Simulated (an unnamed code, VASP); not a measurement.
## Two plane-wave programs on Ba

File INCAR:

```
PREC = Accurate
ENCUT = 520
EDIFF = 1E-6
ISMEAR = 0
SIGMA = 0.15
LREAL = False
LASPH = True
NELM = 60
ALGO = Fast
ISIF = 2
LWAVE = False
LCHARG = False
GGA = PE
NBANDS = 11
```

File KPOINTS:

```
Automatic mesh
0
Gamma
  18 18 18
```

Contents of POSCAR:

```
Ba
1.0
   -2.4881280244      2.4881280244      2.5100913235
    2.4881280244     -2.4881280244      2.5100913235
    2.5320546226      2.5320546226     -2.5100913235
Ba
1
Direct
    0.0000000000      0.0000000000      0.0000000000
```

Input for the unnamed code:

```yaml
crystal:
  lattice:
    - [-2.4881280244, 2.4881280244, 2.5100913235]
    - [2.4881280244, -2.4881280244, 2.5100913235]
    - [2.5320546226, 2.5320546226, -2.5100913235]
  atoms:
    - { symbol: Ba, position: [0.0, 0.0, 0.0] }
basis:
  ecutwfc: 420
kpoints:
  mp_grid: { grid: [18, 18, 18] }
hamiltonian:
  xc: pbe
scf:
  occupations: { method: gaussian, width: 0.15 }
output:
  forces: true
  stress: true
  eigenvalues: true
```

Change from the starting cell: strain +0.0175 x Voigt [0, 0, 0, 0, 0, 1], atoms carried along.

Alike in both runs: task single point; functional PBE; k mesh 18 × 18 × 18; occupations gaussian, width 0.15 eV; no spin polarisation.

|  | VASP | unnamed code |
| --- | --- | --- |
| version | VASP 6.6.1 | unnamed code |
| potentials or method | VASP PAW PBE potentials, release 64 (Ba_sv) | scalar-relativistic, plane waves, PAW |
| plane-wave cutoff (eV) | 520 | 420 |
| valence electrons in the cell | 10 | 10 |

```tsv
	VASP	unnamed code	unnamed code less VASP
gap on the k mesh at the Fermi level (eV)	none	none	-
pressure (GPa)	0.1	0.0	-0.05
traceless stress, the component that is largest in VASP (GPa)	-0.18	-0.18	+0.001
```

A gap of «none» marks a metal or a gap that the smearing closes.

Spin-orbit coupling is off throughout.
